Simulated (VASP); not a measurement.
Crystal: Al5BP6.

```xyz
12
Lattice="0.0735 0.0230 6.0770 6.6816 0.0520 0.0775 -3.2958 5.5915 -0.0177" Properties=species:S:1:pos:R:3 pbc="T T T"
Al    4.3584    0.0272   -0.0918
Al    1.0683    1.6399   -0.0186
Al    4.4834    3.7053    0.1444
Al    3.4306    1.9003    3.1673
Al    0.2212    3.6902    3.1540
B     0.0252    0.2246    2.9823
P     4.6250    0.0285    2.4801
P     1.1868    1.6663    2.3027
P     4.3357    3.8130    2.3694
P     0.0210   -0.0303    5.0283
P     3.5183    2.0414    5.3930
P     0.0186    4.0922    5.3870
```

* Program: VASP 6.6.1
* Task: relaxation of cell and atoms
* Functional: PBE
* Potentials or basis: VASP PAW PBE potentials, release 64 (Al, B, P)
* Cutoff: 600 eV
* k mesh: 2 × 3 × 3
* Occupations: gaussian, width 0.1 eV
* Spin: no spin polarisation

At the start: pressure 4.6 GPa; volume 19.00 Å³/atom.

Where does the relaxation end?

Over 22 steps the energy falls by 254.1 meV/atom and the volume is 19.10 Å³/atom (+0.5 %); space group P1 (No. 1, to 0.1 Å) before, P31m (No. 157, to 0.1 Å).

Step by step:
```tsv
step	energy change (eV)	largest force (eV/Å)	pressure (GPa)	volume (Å³)
1	0.0000	6.4325	4.59	228.04
2	-1.5491	3.3468	-4.27	246.08
3	-1.8351	2.5015	-2.57	239.33
4	-2.7615	0.9692	-1.21	232.64
5	-2.8442	0.8758	-0.29	230.08
6	-2.9876	0.4240	0.35	228.20
7	-2.9919	0.4355	0.52	227.81
8	-3.0255	0.2049	-0.16	229.48
9	-3.0257	0.2106	-0.21	229.62
10	-3.0371	0.1453	0.00	229.14
11	-3.0399	0.1214	0.17	228.75
12	-3.0444	0.1083	-0.06	229.30
13	-3.0444	0.1227	-0.09	229.39
14	-3.0468	0.0509	-0.01	229.19
15	-3.0471	0.0576	0.03	229.09
16	-3.0481	0.0403	0.00	229.14
17	-3.0481	0.0475	0.00	229.15
18	-3.0488	0.0348	-0.01	229.18
19	-3.0490	0.0519	-0.02	229.21
20	-3.0494	0.0253	0.01	229.15
21	-3.0495	0.0261	0.02	229.11
22	-3.0498	0.0175	-0.01	229.20
```

Final structure:
```yaml
crystal:
  lattice:
    - [-0.00228, 0.00029, 6.20144]
    - [6.53295, 0.00204, 0.00147]
    - [-3.26978, 5.65626, -0.00088]
  atoms:
    - { symbol: Al, position: [0.00020, 0.68058, 0.00008] }
    - { symbol: Al, position: [0.00035, 0.31930, 0.31965] }
    - { symbol: Al, position: [0.00019, 0.99976, 0.68100] }
    - { symbol: Al, position: [0.50072, 0.66709, 0.33309] }
    - { symbol: Al, position: [0.50063, 0.33308, 0.66617] }
    - { symbol: B, position: [0.49774, 0.00014, 0.00001] }
    - { symbol: P, position: [0.38590, 0.70785, 0.99965] }
    - { symbol: P, position: [0.38610, 0.29256, 0.29200] }
    - { symbol: P, position: [0.38574, 0.99997, 0.70780] }
    - { symbol: P, position: [0.82501, 0.00011, 0.00033] }
    - { symbol: P, position: [0.88362, 0.66649, 0.33332] }
    - { symbol: P, position: [0.88378, 0.33306, 0.66690] }
```

Caveat: the k points lie up to 0.51 Å⁻¹ apart in the final cell.

The PBE cell relaxation behind this (12 atoms in its input) took 13 min of wall time on one MPI rank of AMD EPYC 9R45 (Zen 5). Launch command: `mpirun -np 1 vasp_std > vasp.out`. The host was shared with other jobs, which can slow a run.
